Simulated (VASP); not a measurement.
Write the native input for VASP 6.6.1 that does the following.

- Task: single point
- Functional: PBE
- Potentials or basis: VASP PAW PBE potentials, release 64 (Be, Zn, Se)
- Cutoff: 600 eV
- k mesh: 2 × 2 × 2
- Occupations: gaussian, width 0.15 eV
- Spin: no spin polarisation
- Dipole correction: no
- Further INCAR settings: ALGO = Normal; EDIFF = 1e-06; NBANDS = 41

The structure of BeZn3Se4 lies in POSCAR:

```
BeZn3Se4
1.0
    5.8350620340      0.0000000000      0.0000000000
    0.0000000000      5.8350620340      0.0000000000
    0.0000000000      0.0000000000      5.8350620340
Be Zn Se
1 3 4
Direct
    0.0000000000      0.0000000000      0.0000000000
    0.5000000000      0.0000000000      0.0000000000
    0.0000000000      0.5000000000      0.0000000000
    0.0000000000      0.0000000000      0.5000000000
    0.2321551483      0.2321551483      0.2321551483
    0.2321551483      0.7678448517      0.7678448517
    0.7678448517      0.7678448517      0.2321551483
    0.7678448517      0.2321551483      0.7678448517
```

The cell was generated, and may not be a known phase.

One way to write it, as run:

INCAR

```
SYSTEM = BeZn3Se4
  ALGO = Normal
  EDIFF = 1E-6
  ENCUT = 600
  GGA = PE
  GGA_COMPAT = .FALSE.
  ISIF = 2
  ISMEAR = 0
  LASPH = .TRUE.
  LCHARG = .FALSE.
  LREAL = .FALSE.
  LWAVE = .FALSE.
  NBANDS = 41
  NELM = 120
  PREC = Accurate
  SIGMA = 0.15
```

KPOINTS

```
k-points
0
G
  2 2 2
  0 0 0
```

Potentials or basis: VASP PAW PBE potentials, release 64 (Be, Zn, Se).

The run is started by

```bash
$ cat potpaw_PBE.64/Be/POTCAR potpaw_PBE.64/Zn/POTCAR potpaw_PBE.64/Se/POTCAR > POTCAR
$ mpirun -np 1 vasp_std > vasp.out
```

It gave:

```yaml
Pressure: 0.5 GPa
Largest_force: 0.039 eV/Å
Band_gap_on_the_k_mesh: 1.35 eV
```

Caveat: the k points lie up to 0.54 Å⁻¹ apart.

Run time: 67 s on 1 thread of Intel(R) Xeon(R) Processor (Emerald Rapids) (shared host), peak memory 0.34 GiB.
